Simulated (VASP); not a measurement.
PtSe2: single point with PBE

PtSe2, a slab with vacuum:

```xyz
3
Lattice="3.8509 0.0000 0.0000 -1.9254 3.3350 0.0000 0.0000 0.0000 30.0621" Properties=species:S:1:pos:R:3 pbc="T T T"
Pt    0.0000    0.0000    9.0000
Se    0.0000    2.2233   10.2416
Se    1.9254    1.1117    7.7584
```

This cell differs from its parent crystal: strain +4.0%.

| Property | Result |
| --- | --- |
| Program | VASP 6.6.1 |
| Task | single point |
| Functional | PBE |
| Potentials or basis | VASP PAW PBE potentials, release 64 (Pt, Se) |
| Cutoff | 520 eV |
| k mesh | 12 × 12 × 1 |
| Occupations | fermi-dirac, width 0.02 eV |
| Spin | no spin polarisation |
| Dipole correction | yes |
| Further INCAR settings | ALGO = Normal; EDIFF = 1e-07; NBANDS = 18 |

| Quantity | Value |
| --- | --- |
| Largest force | 0.111 eV/Å |
| Band gap on the k mesh | 1.18 eV, indirect (least direct gap 1.27 eV) |

Forces on the atoms (eV/Å):
```
Pt   0.000  0.000  0.000
Se   0.000  0.000  0.111
Se   0.000  0.000 -0.111
```

Levels at points of the mesh, in eV from the valence-band top:
| k point | band 9 | band 10 | band 11 | band 12 | band 13 | band 14 |
| --- | --- | --- | --- | --- | --- | --- |
| (0.00, 0.00, 0.00) | -0.53 | -0.29 | -0.29 | 2.70 | 2.70 | 4.30 |
| (0.50, 0.00, 0.00) | -2.14 | -1.98 | -1.24 | 2.06 | 2.55 | 4.63 |

It took 2.2 min on 1 thread of AMD EPYC 9R45 96-Core Processor (Zen 5) (shared host), peak memory 0.52 GiB.

Caveat: the cell differs from its parent crystal (strain +4.0%); spin-orbit coupling is left out, which moves the levels of the heavy elements.
